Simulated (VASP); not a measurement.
# NiCl (Pm-3m) in VASP: further runs

The runs below take NiCl through single point, with r2SCAN, r2SCAN+U.

Everything below comes from runs of VASP 6.6.1. Logs are shortened: lines on timing, memory, paths and dates and some standing lists are left out, and cuts for length are marked.

## (1) The cell of the first run

Symmetry: Pm-3m, No. 221, cubic system. Conventional cell: a = 3.060 Å, b = 3.060 Å, c = 3.060 Å, α = 90.00°, β = 90.00°, γ = 90.00°. Ni (site symmetry m-3m) has 8 Cl at 2.65 Å and 6 Ni at 3.06 Å within 3.5 Å. Within 3.5 Å of Cl (site symmetry m-3m) lie 8 Ni at 2.65 Å and 6 Cl at 3.06 Å.

## (2) Single point, r2SCAN

The input, POSCAR:

```
NiCl
1.0
    3.0599007401      0.0000000000      0.0000000000
    0.0000000000      3.0599007401      0.0000000000
    0.0000000000      0.0000000000      3.0599007401
Ni Cl
1 1
Direct
    0.5000000000      0.5000000000      0.5000000000
    0.0000000000      0.0000000000      0.0000000000
```

The input, INCAR.step1:

```
SYSTEM = NiCl
ALGO = Normal
EDIFF = 1E-5
ENCUT = 660
GGA = PE
GGA_COMPAT = .False.
ISMEAR = -1
LASPH = .True.
LCHARG = .False.
LREAL = .False.
LWAVE = .True.
NBANDS = 16
NELM = 120
PREC = Accurate
SIGMA = 0.1
```

The input, INCAR.step2:

```
SYSTEM = NiCl
ALGO = Normal
EDIFF = 1E-6
ENCUT = 660
GGA_COMPAT = .False.
ISIF = 2
ISMEAR = -1
ISTART = 1
LASPH = .True.
LCHARG = .True.
LELF = .True.
LMIXTAU = .True.
LREAL = .False.
LVHAR = .True.
LWAVE = .False.
METAGGA = R2SCAN
NBANDS = 16
NELM = 120
PREC = Accurate
SIGMA = 0.1
```

The input, KPOINTS:

```
k-points
0
Gamma
  5 5 5
  0 0 0
```

Potentials or basis: VASP PAW PBE potentials, release 64 (Ni, Cl).

Launch:

```sh
$ cat potpaw_PBE.64/Ni/POTCAR potpaw_PBE.64/Cl/POTCAR > POTCAR
$ cp INCAR.step1 INCAR
$ mpirun -np 1 vasp_std > vasp.out
$ cp INCAR.step2 INCAR
$ mpirun -np 1 vasp_std > vasp.out
```

OUTCAR:

```text
SYSTEM = NiCl
   EDIFF = 1E-6
   ENCUT = 660
   ISIF = 2
   ISMEAR = -1
   ISTART = 1
   LASPH = .True.
   LREAL = .False.
   METAGGA = R2SCAN
   NELM = 120
   PREC = Accurate

 ion  position               nearest neighbor table
   1  0.500  0.500  0.500-   2 2.65   2 2.65   2 2.65   2 2.65   2 2.65   2 2.65   2 2.65   2 2.65

   2  0.000  0.000  0.000-   1 2.65   1 2.65   1 2.65   1 2.65   1 2.65   1 2.65   1 2.65   1 2.65

  LATTYP: Found a simple cubic cell.
 ALAT       =     3.0599007401

  Lattice vectors:

 A1 = (   3.0599007401,   0.0000000000,   0.0000000000)
 A2 = (   0.0000000000,   3.0599007401,   0.0000000000)
 A3 = (   0.0000000000,   0.0000000000,   3.0599007401)

Analysis of symmetry for initial positions (statically):
=====================================================================
 Subroutine PRICEL returns:
 Original cell was already a primitive cell.

 Routine SETGRP: Setting up the symmetry group for a
 simple cubic supercell.

 Subroutine GETGRP returns: Found 48 space group operations
 (whereof 48 operations were pure point group operations)
 out of a pool of 48 trial point group operations.

The static configuration has the point symmetry O_h .

Analysis of symmetry for dynamics (positions and initial velocities):
=====================================================================
 Subroutine PRICEL returns:
 Original cell was already a primitive cell.

 Routine SETGRP: Setting up the symmetry group for a
 simple cubic supercell.

 Subroutine GETGRP returns: Found 48 space group operations
 (whereof 48 operations were pure point group operations)
 out of a pool of 48 trial point group operations.

The dynamic configuration has the point symmetry O_h .

 Subroutine INISYM returns: Found 48 space group operations
 (whereof 48 operations are pure point group operations),
 and found     1 'primitive' translations

----------------------------------------------------------------------------------------

                                     Primitive cell

  volume of cell :      28.6498

  direct lattice vectors                    reciprocal lattice vectors
     3.059900740  0.000000000  0.000000000     0.326807987  0.000000000  0.000000000
     0.000000000  3.059900740  0.000000000     0.000000000  0.326807987  0.000000000
     0.000000000  0.000000000  3.059900740     0.000000000  0.000000000  0.326807987

  length of vectors
     3.059900740  3.059900740  3.059900740     0.326807987  0.326807987  0.326807987

  position of ions in fractional coordinates (direct lattice)
     0.500000000  0.500000000  0.500000000
     0.000000000  0.000000000  0.000000000

  ion indices of the primitive-cell ions
   primitive index   ion index
                 1           1
                 2           2

----------------------------------------------------------------------------------------

 KPOINTS: k-points

Automatic generation of k-mesh.
 Grid dimensions read from file:
 generate k-points for:    5    5    5

 Generating k-lattice:

  Cartesian coordinates                     Fractional coordinates (reciprocal lattice)
     0.065361597  0.000000000  0.000000000     0.200000000  0.000000000  0.000000000
     0.000000000  0.065361597  0.000000000     0.000000000  0.200000000  0.000000000
     0.000000000  0.000000000  0.065361597     0.000000000  0.000000000  0.200000000

  Length of vectors
     0.065361597  0.065361597  0.065361597

  Shift w.r.t. Gamma in fractional coordinates (k-lattice)
     0.000000000  0.000000000  0.000000000

 Subroutine IBZKPT returns following result:
 ===========================================

 Found     10 irreducible k-points:

 Following reciprocal coordinates:
            Coordinates               Weight
  0.000000  0.000000  0.000000      1.000000
  0.200000  0.000000  0.000000      6.000000
  0.400000  0.000000  0.000000      6.000000
  0.200000  0.200000  0.000000     12.000000
  0.400000  0.200000  0.000000     24.000000
  0.400000  0.400000  0.000000     12.000000
  0.200000  0.200000  0.200000      8.000000
  0.400000  0.200000  0.200000     24.000000
  0.400000  0.400000  0.200000     24.000000
  0.400000  0.400000  0.400000      8.000000
   k-points           NKPTS =     10   k-points in BZ     NKDIM =     10   number of bands    NBANDS=     16
   number of dos      NEDOS =    301   number of ions     NIONS =      2
   total plane-waves  NPLWV =  21952
   dimension x,y,z NGX =    28 NGY =   28 NGZ =   28
   dimension x,y,z NGXF=    56 NGYF=   56 NGZF=   56
   ions per type =               1   1
   NGX,Y,Z   is equivalent  to a cutoff of  15.21, 15.21, 15.21 a.u.
   NGXF,Y,Z  is equivalent  to a cutoff of  30.43, 30.43, 30.43 a.u.
 SYSTEM =  NiCl
   PREC   = accura    normal or accurate (medium, high low for compatibility)
   ISTART =      1    job   : 0-new  1-cont  2-samecut
   ICHARG =      0    charge: 1-file 2-atom 10-const
   ISPIN  =      1    spin polarized calculation?
   LNONCOLLINEAR =      F non collinear calculations
   LSORBIT =      F    spin-orbit coupling
   LASPH  =      T    aspherical Exc in radial PAW
   ENCUT  =  660.0 eV  48.51 Ry    6.96 a.u.   6.41  6.41  6.41*2*pi/ulx,y,z
   NELM   =    120;   NELMIN=  2; NELMDL=  0     # of ELM steps
   EDIFF  = 0.1E-05   stopping-criterion for ELM
   LREAL  =      F    real-space projection
   EDIFFG = 0.1E-04   stopping-criterion for IOM
   NSW    =      0    number of steps for IOM
   IBRION =     -1    ionic relax: 0-MD 1-quasi-New 2-CG
   NFREE  =      0    steps in history (QN), initial steepest desc. (CG)
   ISIF   =      2    stress and relaxation
   ISYM   =      2    0-nonsym 1-usesym 2-fastsym
   POTIM  = 0.5000    time-step for ionic-motion
   TEBEG  =    0.0;   TEEND  =   0.0 temperature during run
   PSTRESS=    0.0 pullay stress
   NELECT =      17.0000    total number of electrons
   NUPDOWN=      -1.0000    fix difference up-down
   EMIN   =  10.00;   EMAX   =-10.00  energy-range for DOS
   EFERMI =   0.00;   METHOD = LEGACY
   ISMEAR =    -1;   SIGMA  =   0.10  broadening in eV -4-tet -1-fermi 0-gaus
   EFERMI_NEDOS =   21; number of points for ismear=-14 and -15
   IALGO  =     38    algorithm
   IMIX   =      4    mixing-type and parameters
     AMIX     =   0.40;   BMIX     =  1.00
     AMIX_MAG =   1.60;   BMIX_MAG =  1.00
  volume/ion in A,a.u.               =      14.32        96.67
  Fermi-wavevector in a.u.,A,eV,Ry     =   1.375679  2.599657 25.748929  1.892493
  Thomas-Fermi vector in A             =   2.500993
   LORBIT       =      0    0 simple, 1 ext, 2 COOP (PROOUT), +10 PAW based schemes
   METAGGA = R2SCAN    functional components
   LHFCALC =     F    Hartree Fock is set to
   AEXX    =    0.0000 exact exchange contribution
   IVDW    =     0    specifies the selected vdW correction
   LEPSILON=     F    determine dielectric tensor
   LRPA    =     F    only Hartree local field effects (RPA)
 non-spin polarized calculation
  energy-cutoff  :      660.00
  volume of cell :       28.65
 maximum number of plane-waves:      1141
 NGX is ok and might be reduce to    28

 number of electron      16.9999996 magnetization

 Free energy of the ion-electron system (eV)
  ---------------------------------------------------
  ext. energy  EPLUGINS =         0.00000000
  ---------------------------------------------------
  free energy    TOTEN  =       -17.39222333 eV

  energy without entropy =      -17.27751511  energy(sigma->0) =      -17.33486922

 E-fermi :   7.7129     XC(G=0): -12.1020

 val. band max:        7.6074276506   @ k =   0.4000   0.2000   0.0000
 cond. band min:       7.7235428330   @ k =   0.4000   0.4000   0.2000
 fundamental gap:      0.1161151823
 Fermi energy:         7.7128791557

 k-point     1 :       0.0000    0.0000    0.0000
  band No.  band energies     occupation
      1     -11.1606      2.00000
      2       3.8878      2.00000
      3       3.8878      2.00000
      4       3.8878      2.00000
      5       5.7004      2.00000
      6       5.7004      2.00000
[... 8 lines left out ...]
     15      23.2668      0.00000
     16      24.3263      0.00000

 k-point     2 :       0.2000    0.0000    0.0000
  band No.  band energies     occupation
      1     -10.8586      2.00000
      2       1.6007      2.00000
      3       3.8469      2.00000
      4       3.8469      2.00000
      5       5.8164      2.00000
      6       6.3511      2.00000
[... 8 lines left out ...]
     15      22.0977      0.00000
     16      24.3418      0.00000

 k-point     3 :       0.4000    0.0000    0.0000
  band No.  band energies     occupation
      1     -10.2801      2.00000
      2      -0.7317      2.00000
      3       3.7801      2.00000
      4       3.7801      2.00000
      5       6.0126      2.00000
      6       7.0949      1.99587
[... 8 lines left out ...]
     15      23.7832      0.00000
     16      24.3682      0.00000

 k-point     4 :       0.2000    0.2000    0.0000
  band No.  band energies     occupation
      1     -10.5742      2.00000
      2       1.5886      2.00000
      3       2.2137      2.00000
      4       3.9385      2.00000
      5       6.0758      2.00000
      6       6.6623      1.99995
[... 8 lines left out ...]
     15      22.5128      0.00000
     16      22.8590      0.00000

 k-point     5 :       0.4000    0.2000    0.0000
  band No.  band energies     occupation
      1     -10.0358      2.00000
      2      -0.3168      2.00000
      3       2.4337      2.00000
      4       4.0681      2.00000
      5       6.1132      2.00000
      6       6.9007      1.99941
[... 8 lines left out ...]
     15      22.5206      0.00000
     16      24.9241      0.00000

 k-point     6 :       0.4000    0.4000    0.0000
  band No.  band energies     occupation
      1      -9.5840      2.00000
      2       0.4583      2.00000
      3       0.7040      2.00000
      4       4.6876      2.00000
      5       5.8649      2.00000
      6       6.6594      1.99995
[... 8 lines left out ...]
     15      20.9631      0.00000
     16      25.6982      0.00000

 k-point     7 :       0.2000    0.2000    0.2000
  band No.  band energies     occupation
      1     -10.3020      2.00000
      2       1.7993      2.00000
      3       2.3290      2.00000
      4       2.3290      2.00000
      5       6.4232      1.99999
      6       6.4232      1.99999
[... 8 lines left out ...]
     15      19.1669      0.00000
     16      27.5461      0.00000

 k-point     8 :       0.4000    0.2000    0.2000
  band No.  band energies     occupation
      1      -9.7901      2.00000
      2       0.0459      2.00000
      3       2.5142      2.00000
      4       2.7600      2.00000
      5       6.3137      2.00000
      6       6.6834      1.99993
[... 8 lines left out ...]
     15      21.7973      0.00000
     16      25.4956      0.00000

 k-point     9 :       0.4000    0.4000    0.2000
  band No.  band energies     occupation
      1      -9.3349      2.00000
      2       0.6941      2.00000
      3       0.8356      2.00000
      4       3.0117      2.00000
      5       6.2520      2.00000
      6       6.7610      1.99985
[... 8 lines left out ...]
     15      23.5601      0.00000
     16      23.8965      0.00000

 k-point    10 :       0.4000    0.4000    0.4000
  band No.  band energies     occupation
      1      -8.8720      2.00000
      2       1.0539      2.00000
      3       1.0539      2.00000
      4       1.1392      2.00000
      5       7.0642      1.99696
      6       7.0642      1.99696
[... 8 lines left out ...]
     15      24.9152      0.00000
     16      25.9983      0.00000

------------------------ aborting loop because EDIFF is reached ----------------------------------------

  FORCE on cell =-STRESS in cart. coord.  units (eV):
  Direction    XX          YY          ZZ          XY          YZ          ZX
  --------------------------------------------------------------------------------------
  -------------------------------------------------------------------------------------
  Total        0.0012867      0.0012867      0.0012867      0.0000000      0.0000000      0.0000000
  in kB        0.0719571      0.0719571      0.0719571      0.0000000      0.0000000      0.0000000
  external PRESSURE =       0.0719571 kB  Pullay stress =       0.0000000 kB

 VOLUME and BASIS-vectors are now :
 -----------------------------------------------------------------------------
  energy-cutoff  :      660.00
  volume of cell :       28.65
      direct lattice vectors                 reciprocal lattice vectors
     3.059900740  0.000000000  0.000000000     0.326807987  0.000000000  0.000000000
     0.000000000  3.059900740  0.000000000     0.000000000  0.326807987  0.000000000
     0.000000000  0.000000000  3.059900740     0.000000000  0.000000000  0.326807987

 POSITION                                       TOTAL-FORCE (eV/Angst)
 -----------------------------------------------------------------------------------
      1.52995      1.52995      1.52995         0.000000      0.000000      0.000000
      0.00000      0.00000      0.00000         0.000000      0.000000      0.000000
 -----------------------------------------------------------------------------------
    total drift:                                0.000000      0.000000      0.000000

  FREE ENERGIE OF THE ION-ELECTRON SYSTEM (eV)
  ---------------------------------------------------
  free  energy   TOTEN  =       -17.3922233315 eV

  energy  without entropy=      -17.2775151124  energy(sigma->0) =      -17.33486922
```

Run time: 66 s. Hardware: 1 thread of Intel Xeon 8259CL, shared host; peak memory 0.16 GiB.

What came out:

* Free energy: -17.3922 eV
* Pressure: 0.0 GPa
* Band gap on the k mesh: zero (an odd number of electrons rules out a gap without spin polarisation)

Caveat: the k points lie up to 0.41 Å⁻¹ apart, too coarse for converged energies and pressures of a metal; the PAW data sets were made with another functional, which shifts forces and pressure a little; an odd number of electrons without spin polarisation forces a metal; a magnetic or distorted state may lie lower; the run has no spin polarisation; semilocal functionals often make such compounds metallic where correlation or magnetic order opens a gap, which also shifts bond lengths. Spin polarisation is off, so any magnetic state and its effect on volume and gap are missing.

[end of part 1 of 2]

The gap in the log of VASP goes by the Fermi energy; the results here count the filled bands.